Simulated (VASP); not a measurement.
# Ni2H in VASP: a series of runs

Runs on Ni2H. Level: PBEsol. Tasks: relaxation of cell and atoms, single point.

Program: VASP 6.6.1. These are calculated values, not measurements. Logs are shortened: lines on timing, memory, paths and dates and some standing lists are left out, and cuts for length are marked.

### 1 The cell of the first run

The typed cell holds 3 atoms: a = 2.382 Å, b = 2.382 Å, c = 3.946 Å, α = 90.00°, β = 90.00°, γ = 120.00°.

### 2 Relaxation of cell and atoms, PBEsol, target pressure 50 GPa, at which the enthalpy is minimised

The input, INCAR:

```
SYSTEM = Ni2H
PREC = Accurate
ENCUT = 600
EDIFF = 1E-6
ISMEAR = 0
SIGMA = 0.1
LREAL = .FALSE.
LASPH = .TRUE.
NELM = 100
ALGO = Normal
ISIF = 3
LWAVE = .FALSE.
LCHARG = .FALSE.
GGA = PS
IBRION = 2
NSW = 70
EDIFFG = -0.008
PSTRESS = 500.0
```

The input, KPOINTS:

```
regular mesh
0
G
  21 21 10
  0 0 0
```

The input, POSCAR:

```
Ni2H
1.0
    2.3820615268      0.0000000000      0.0000000000
   -1.1910307634      2.0629257956      0.0000000000
    0.0000000000      0.0000000000      3.9461886778
Ni H
2 1
Direct
    0.6666666667      0.3333333333      0.7683010803
    0.3333333333      0.6666666667      0.2877162607
    0.0000000000      0.0000000000      0.0279826591
```

Potentials or basis: VASP PAW PBE potentials, release 64 (Ni, H).

Command:

```console
$ cat potpaw_PBE.64/Ni/POTCAR potpaw_PBE.64/H/POTCAR > POTCAR
$ mpirun -np 1 vasp_std > vasp.out
```

OUTCAR:

```text
SYSTEM = Ni2H
   PREC = Accurate
   ENCUT = 600
   EDIFF = 1E-6
   ISMEAR = 0
   LREAL = .FALSE.
   LASPH = .TRUE.
   NELM = 100
   ISIF = 3
   GGA = PS
   IBRION = 2
   NSW = 70
   EDIFFG = -0.008
   PSTRESS = 500.0

 ion  position               nearest neighbor table
   1  0.667  0.333  0.768-   3 1.72   3 1.72   3 1.72   2 2.34   2 2.34   2 2.34   2 2.47   2 2.47
                             2 2.47
   2  0.333  0.667  0.288-   3 1.72   3 1.72   3 1.72   1 2.34   1 2.34   1 2.34   1 2.47   1 2.47
                             1 2.47
   3  0.000  0.000  0.028-   1 1.72   1 1.72   1 1.72   2 1.72   2 1.72   2 1.72

  LATTYP: Found a hexagonal cell.
 ALAT       =     2.3820615268
 C/A-ratio  =     1.6566275192

  Lattice vectors:

 A1 = (   2.3820615268,   0.0000000000,   0.0000000000)
 A2 = (  -1.1910307634,   2.0629257956,   0.0000000000)
 A3 = (   0.0000000000,   0.0000000000,   3.9461886778)

Analysis of symmetry for initial positions (statically):
=====================================================================
 Subroutine PRICEL returns:
 Original cell was already a primitive cell.

 Routine SETGRP: Setting up the symmetry group for a
 hexagonal supercell.

 Subroutine GETGRP returns: Found  6 space group operations
 (whereof  6 operations were pure point group operations)
 out of a pool of 24 trial point group operations.

The static configuration has the point symmetry C_3v.

Analysis of symmetry for dynamics (positions and initial velocities):
=====================================================================
 Subroutine PRICEL returns:
 Original cell was already a primitive cell.

 Routine SETGRP: Setting up the symmetry group for a
 hexagonal supercell.

 Subroutine GETGRP returns: Found  6 space group operations
 (whereof  6 operations were pure point group operations)
 out of a pool of 24 trial point group operations.

The dynamic configuration has the point symmetry C_3v.

 Subroutine INISYM returns: Found  6 space group operations
 (whereof  6 operations are pure point group operations),
 and found     1 'primitive' translations

----------------------------------------------------------------------------------------

                                     Primitive cell

  volume of cell :      19.3916

  direct lattice vectors                    reciprocal lattice vectors
     2.382061527  0.000000000  0.000000000     0.419804438  0.242374205  0.000000000
    -1.191030763  2.062925796  0.000000000     0.000000000  0.484748410  0.000000000
     0.000000000  0.000000000  3.946188678     0.000000000  0.000000000  0.253409069

  length of vectors
     2.382061527  2.382061527  3.946188678     0.484748410  0.484748410  0.253409069

  position of ions in fractional coordinates (direct lattice)
     0.666666667  0.333333333  0.768301080
     0.333333333  0.666666667  0.287716261
     0.000000000  0.000000000  0.027982659

  ion indices of the primitive-cell ions
   primitive index   ion index
                 1           1
                 2           2
                 3           3

----------------------------------------------------------------------------------------

 KPOINTS: regular mesh

Automatic generation of k-mesh.
 Grid dimensions read from file:
 generate k-points for:   21   21   10

 Generating k-lattice:

  Cartesian coordinates                     Fractional coordinates (reciprocal lattice)
     0.019990688  0.011541629  0.000000000     0.047619048 -0.000000000  0.000000000
     0.000000000  0.023083258  0.000000000     0.000000000  0.047619048  0.000000000
     0.000000000  0.000000000  0.025340907     0.000000000  0.000000000  0.100000000

  Length of vectors
     0.023083258  0.023083258  0.025340907

  Shift w.r.t. Gamma in fractional coordinates (k-lattice)
     0.000000000  0.000000000  0.000000000

 Subroutine IBZKPT returns following result:
 ===========================================

 Found    436 irreducible k-points:

 Following reciprocal coordinates:
            Coordinates               Weight
  0.000000  0.000000  0.000000      1.000000
  0.047619  0.000000  0.000000      6.000000
  0.095238 -0.000000  0.000000      6.000000
  0.142857  0.000000  0.000000      6.000000
  0.190476 -0.000000  0.000000      6.000000
  0.238095  0.000000  0.000000      6.000000
[... 16 lines left out ...]
  0.142857  0.095238  0.000000     12.000000
  0.190476  0.095238  0.000000     12.000000
 [... further k-points ...]
   k-points           NKPTS =    436   k-points in BZ     NKDIM =    436   number of bands    NBANDS=     14
   number of dos      NEDOS =    301   number of ions     NIONS =      3
   total plane-waves  NPLWV =  12800
   dimension x,y,z NGX =    20 NGY =   20 NGZ =   32
   dimension x,y,z NGXF=    40 NGYF=   40 NGZF=   64
   ions per type =               2   1
   NGX,Y,Z   is equivalent  to a cutoff of  13.96, 13.96, 13.48 a.u.
   NGXF,Y,Z  is equivalent  to a cutoff of  27.92, 27.92, 26.96 a.u.
 SYSTEM =  Ni2H
   PREC   = accura    normal or accurate (medium, high low for compatibility)
   ISTART =      0    job   : 0-new  1-cont  2-samecut
   ICHARG =      2    charge: 1-file 2-atom 10-const
   ISPIN  =      1    spin polarized calculation?
   LNONCOLLINEAR =      F non collinear calculations
   LSORBIT =      F    spin-orbit coupling
   LASPH  =      T    aspherical Exc in radial PAW
   ENCUT  =  600.0 eV  44.10 Ry    6.64 a.u.   4.76  4.76  7.88*2*pi/ulx,y,z
   NELM   =    100;   NELMIN=  2; NELMDL= -5     # of ELM steps
   EDIFF  = 0.1E-05   stopping-criterion for ELM
   LREAL  =      F    real-space projection
   EDIFFG = -.8E-02   stopping-criterion for IOM
   NSW    =     70    number of steps for IOM
   IBRION =      2    ionic relax: 0-MD 1-quasi-New 2-CG
   NFREE  =      1    steps in history (QN), initial steepest desc. (CG)
   ISIF   =      3    stress and relaxation
   ISYM   =      2    0-nonsym 1-usesym 2-fastsym
   POTIM  = 0.5000    time-step for ionic-motion
   TEBEG  =    0.0;   TEEND  =   0.0 temperature during run
   PSTRESS=  500.0 pullay stress
   NELECT =      21.0000    total number of electrons
   NUPDOWN=      -1.0000    fix difference up-down
   EMIN   =  10.00;   EMAX   =-10.00  energy-range for DOS
   EFERMI =   0.00;   METHOD = LEGACY
   ISMEAR =     0;   SIGMA  =   0.10  broadening in eV -4-tet -1-fermi 0-gaus
   EFERMI_NEDOS =   21; number of points for ismear=-14 and -15
   IALGO  =     38    algorithm
   IMIX   =      4    mixing-type and parameters
     AMIX     =   0.40;   BMIX     =  1.00
     AMIX_MAG =   1.60;   BMIX_MAG =  1.00
  volume/ion in A,a.u.               =       6.46        43.62
  Fermi-wavevector in a.u.,A,eV,Ry     =   1.681163  3.176937 38.454262  2.826309
  Thomas-Fermi vector in A             =   2.764769
   LORBIT       =      0    0 simple, 1 ext, 2 COOP (PROOUT), +10 PAW based schemes
   GGA     = PS    functional components
   LHFCALC =     F    Hartree Fock is set to
   AEXX    =    0.0000 exact exchange contribution
   IVDW    =     0    specifies the selected vdW correction
   LEPSILON=     F    determine dielectric tensor
   LRPA    =     F    only Hartree local field effects (RPA)
 conjugate gradient relaxation of ions
 non-spin polarized calculation
 Gauss-broadening in eV      SIGMA  =   0.10
  energy-cutoff  :      600.00
  volume of cell :       19.39
 maximum number of plane-waves:       660
   NGX =  9   NGY =  9   NGZ = 15

--------------------------------------- Ionic step        1  -------------------------------------------

 number of electron      21.0000002 magnetization

 Free energy of the ion-electron system (eV)
  ---------------------------------------------------
  ext. energy  EPLUGINS =         0.00000000
  ---------------------------------------------------
  free energy    TOTEN  =       -15.28702317 eV

  energy without entropy =      -15.26961238  energy(sigma->0) =      -15.27831778

------------------------ aborting loop because EDIFF is reached ----------------------------------------

  FORCE on cell =-STRESS in cart. coord.  units (eV):
  Direction    XX          YY          ZZ          XY          YZ          ZX
  --------------------------------------------------------------------------------------
  -------------------------------------------------------------------------------------
  Total        6.2862559      6.2862559      6.2475726      0.0000000      0.0000000      0.0000000
  in kB      519.3835718    519.3835718    516.1874809      0.0000000      0.0000000      0.0000000
  external PRESSURE =      18.3182082 kB  Pullay stress =     500.0000000 kB

 VOLUME and BASIS-vectors are now :
 -----------------------------------------------------------------------------
  energy-cutoff  :      600.00
  volume of cell :       19.39
      direct lattice vectors                 reciprocal lattice vectors
     2.382061527  0.000000000  0.000000000     0.419804438  0.242374205  0.000000000
    -1.191030763  2.062925796  0.000000000     0.000000000  0.484748410  0.000000000
     0.000000000  0.000000000  3.946188678     0.000000000  0.000000000  0.253409069
[... 126 lines left out ...]
  FREE ENERGIE OF THE ION-ELECTRON SYSTEM (eV)
  ---------------------------------------------------
  free  energy   TOTEN  =       -15.3179172852 eV

  energy  without entropy=      -15.3004407550  energy(sigma->0) =      -15.30917902

  enthalpy is  TOTEN    =        -9.2361213931 eV   P V=        6.0817958921

--------------------------------------- Ionic step        5  -------------------------------------------

 number of electron      21.0000002 magnetization

 Free energy of the ion-electron system (eV)
  ---------------------------------------------------
  ext. energy  EPLUGINS =         0.00000000
  ---------------------------------------------------
  free energy    TOTEN  =       -15.31604687 eV

  energy without entropy =      -15.29857837  energy(sigma->0) =      -15.30731262

 E-fermi :  11.8496     XC(G=0): -14.5362

 val. band max:       11.8482131160   @ k =   0.0952   0.0476   0.3000
 cond. band min:      11.8503795679   @ k =   0.3810   0.0476   0.3000
 fundamental gap:      0.0021664519
 Fermi energy:        11.8495591764

 k-point     1 :       0.0000    0.0000    0.0000
  band No.  band energies     occupation
      1      -1.0834      2.00000
      2       6.1026      2.00000
      3       8.2835      2.00000
      4       9.4403      2.00000
      5       9.4403      2.00000
      6       9.4861      2.00000
      7       9.8012      2.00000
      8       9.8012      2.00000
      9      10.3877      2.00000
     10      10.3877      2.00000
     11      11.4806      2.00000
     12      11.4806      2.00000
     13      17.6143      0.00000
     14      28.6027      0.00000

 k-point     2 :       0.0476    0.0000    0.0000
  band No.  band energies     occupation
      1      -1.0066      2.00000
      2       6.1653      2.00000
      3       8.2083      2.00000
      4       9.2732      2.00000
      5       9.4838      2.00000
      6       9.6058      2.00000
      7       9.7708      2.00000
      8       9.8362      2.00000
      9      10.3458      2.00000
     10      10.3597      2.00000
[... 362 lines left out ...]
 k-point    24 :       0.1905    0.0952    0.0000
  band No.  band energies     occupation
      1       0.8816      2.00000
      2       7.1164      2.00000
      3       7.3659      2.00000
      4       8.3376      2.00000
      5       9.2123      2.00000
      6       9.5942      2.00000
      7       9.9758      2.00000
      8      10.2287      2.00000
      9      10.5826      2.00000
     10      10.9375      2.00000
     11      11.6197      1.99885
     12      14.8807      0.00000
     13      18.0668      0.00000
     14      22.8632      0.00000

 [... further k-points ...]

------------------------ aborting loop because EDIFF is reached ----------------------------------------

  FORCE on cell =-STRESS in cart. coord.  units (eV):
  Direction    XX          YY          ZZ          XY          YZ          ZX
  --------------------------------------------------------------------------------------
  -------------------------------------------------------------------------------------
  Total        6.0792938      6.0792938      6.0835308      0.0000000      0.0000000      0.0000000
  in kB      499.9484928    499.9484928    500.2969343      0.0000000      0.0000000      0.0000000
  external PRESSURE =       0.0646400 kB  Pullay stress =     500.0000000 kB

 VOLUME and BASIS-vectors are now :
 -----------------------------------------------------------------------------
  energy-cutoff  :      600.00
  volume of cell :       19.48
      direct lattice vectors                 reciprocal lattice vectors
     2.386052328 -0.000000000  0.000000000     0.419102292  0.241968821  0.000000000
    -1.193026164  2.066381931  0.000000000     0.000000000  0.483937642  0.000000000
     0.000000000  0.000000000  3.951371737     0.000000000  0.000000000  0.253076670

 POSITION                                       TOTAL-FORCE (eV/Angst)
 -----------------------------------------------------------------------------------
      1.19303      0.68879      3.03350         0.000000     -0.000000      0.006956
     -0.00000      1.37759      1.13919        -0.000000      0.000000     -0.007190
      2.38605     -0.00000      0.11059         0.000000     -0.000000      0.000234
 -----------------------------------------------------------------------------------
    total drift:                                0.000000     -0.000000      0.000295

  FREE ENERGIE OF THE ION-ELECTRON SYSTEM (eV)
  ---------------------------------------------------
  free  energy   TOTEN  =       -15.3160468731 eV

  energy  without entropy=      -15.2985783675  energy(sigma->0) =      -15.30731262

  enthalpy is  TOTEN    =        -9.2361267926 eV   P V=        6.0799200805

 reached required accuracy - stopping structural energy minimisation
```

Wall time 3.4 min (1 thread of Intel Xeon Platinum 8488C (Sapphire Rapids), shared host); peak memory 0.27 GiB.

What came out:

| Item | Value |
| --- | --- |
| Free energy | -15.3160 eV |
| Relaxed volume | 6.49 Å³/atom |
| Relaxed cell | a = 2.386 Å, b = 2.386 Å, c = 3.951 Å, α = 90.00°, β = 90.00°, γ = 120.00° |
| Space group after relaxing (to 0.05 Å) | P-3m1 (No. 164) |
| Energy change on relaxing (the enthalpy is what falls) | -9.7 meV/atom |
| Ionic steps | 5 |
| Pressure after relaxing | 50.0 GPa |
| Largest force after relaxing | 0.007 eV/Å |

Forces on the atoms (eV/Å):
```
Ni   0.000  0.000  0.007
Ni   0.000  0.000 -0.007
H    0.000  0.000  0.000
```

Step by step:
```tsv
step	energy change (eV)	largest force (eV/Å)	pressure (GPa)	volume (Å³)
1	0.0000	0.0817	51.83	19.39
2	-0.0646	0.0680	47.42	19.60
3	-0.0303	0.0125	49.93	19.49
4	-0.0309	0.0109	49.93	19.49
5	-0.0290	0.0072	50.01	19.48
```

Final structure:
```
Ni H
1.0
     2.38605    0.00000    0.00000
    -1.19303    2.06638    0.00000
     0.00000    0.00000    3.95137
Ni H
2 1
Direct
  0.66667 0.33333 0.76771
  0.33333 0.66667 0.28830
  0.00000 0.00000 0.02799
```

Levels at points of the mesh, in eV from the Fermi level:
| k point | band 7 | band 8 | band 9 | band 10 | band 11 | band 12 | band 13 | band 14 |
| --- | --- | --- | --- | --- | --- | --- | --- | --- |
| (0.00, 0.00, 0.00) | -2.05 | -2.05 | -1.46 | -1.46 | -0.37 | -0.37 | 5.76 | 16.75 |
| (0.00, 0.00, 0.50) | -2.39 | -2.39 | -0.72 | -0.72 | -0.64 | -0.64 | 12.37 | 13.10 |

Caveat: the cell is relaxed towards a set pressure, so the enthalpy falls and the energy may rise; the PAW data sets were made with another functional, which shifts forces and pressure a little. Spin polarisation is off, so any magnetic state and its effect on volume and gap are missing.

### 3 Single point, PBEsol, collinear spin, ferromagnetic start

This run uses another cell than the first one, of 8.84 Å³/atom, 1.368 times its volume.

The input, INCAR:

```
SYSTEM = Ni2H
ALGO = Normal
EDIFF = 1E-6
ENCUT = 520
GGA = PS
ISIF = 2
ISMEAR = 0
ISPIN = 2
LASPH = .True.
LCHARG = .True.
LELF = .True.
LMAXMIX = 4
LORBIT = 11
LREAL = .False.
LVHAR = .True.
LWAVE = .False.
MAGMOM = 2 2 0
NBANDS = 22
NELM = 150
PREC = Accurate
SIGMA = 0.1
```

The input, KPOINTS:

```
k-points
0
Gamma
  9 9 4
  0 0 0
```

The input, POSCAR:

```
Ni2H
1.0
    2.6600010505      0.0000000000      0.0000000000
   -1.3300005252      2.3036284838      0.0000000000
    0.0000000000      0.0000000000      4.3300000000
Ni H
2 1
Direct
    0.6666666667      0.3333333333      0.8030000000
    0.3333333333      0.6666666667      0.2540000000
    0.0000000000      0.0000000000      0.0270000000
```

Potentials or basis: VASP PAW PBE potentials, release 64 (Ni, H).

Command:

```console
$ cat potpaw_PBE.64/Ni/POTCAR potpaw_PBE.64/H/POTCAR > POTCAR
$ mpirun -np 1 vasp_std > vasp.out
```

Run time: 29 s. Hardware: 1 thread of Intel Xeon Platinum 8488C (Sapphire Rapids), shared host; peak memory 0.17 GiB.

It converged, with:

* Free energy: -15.2684 eV
* Pressure: -16.1 GPa
* Largest force: 1.247 eV/Å
* Net moment: 0.72 μB per cell
* Site moments: Ni +0.36, +0.37; H -0.00 μB
* Valence electrons inside the program's atomic spheres: Ni 9.24; H 0.54

Forces in eV/Å, atoms in the order of the input:
```
Ni   0.000  0.000 -1.247
Ni   0.000  0.000  1.240
H    0.000  0.000  0.007
```

Stress tensor (GPa, compression positive):
```
-16.60   0.00   0.00
  0.00 -16.60   0.00
  0.00   0.00 -15.12
```

Levels at points of the mesh, in eV from the Fermi level:
Spin up:
```tsv
k point	band 9	band 10	band 11	band 12	band 13	band 14
(0.00, 0.00, 0.00)	-1.25	-1.25	-0.54	-0.54	3.99	13.27
(0.00, 0.00, 0.50)	-0.93	-0.93	-0.62	-0.62	8.63	12.62
```
Spin down:
```tsv
k point	band 6	band 7	band 8	band 9	band 10	band 11	band 12	band 13	band 14	band 15
(0.00, 0.00, 0.00)	-1.38	-1.38	-1.27	-0.91	-0.91	-0.12	-0.12	4.22	13.26	20.48
(0.00, 0.00, 0.50)	-1.55	-1.55	-1.55	-0.58	-0.58	-0.19	-0.19	8.67	12.72	14.84
```

Caveat: the k points lie up to 0.36 Å⁻¹ apart; the PAW data sets were made with another functional, which shifts forces and pressure a little.
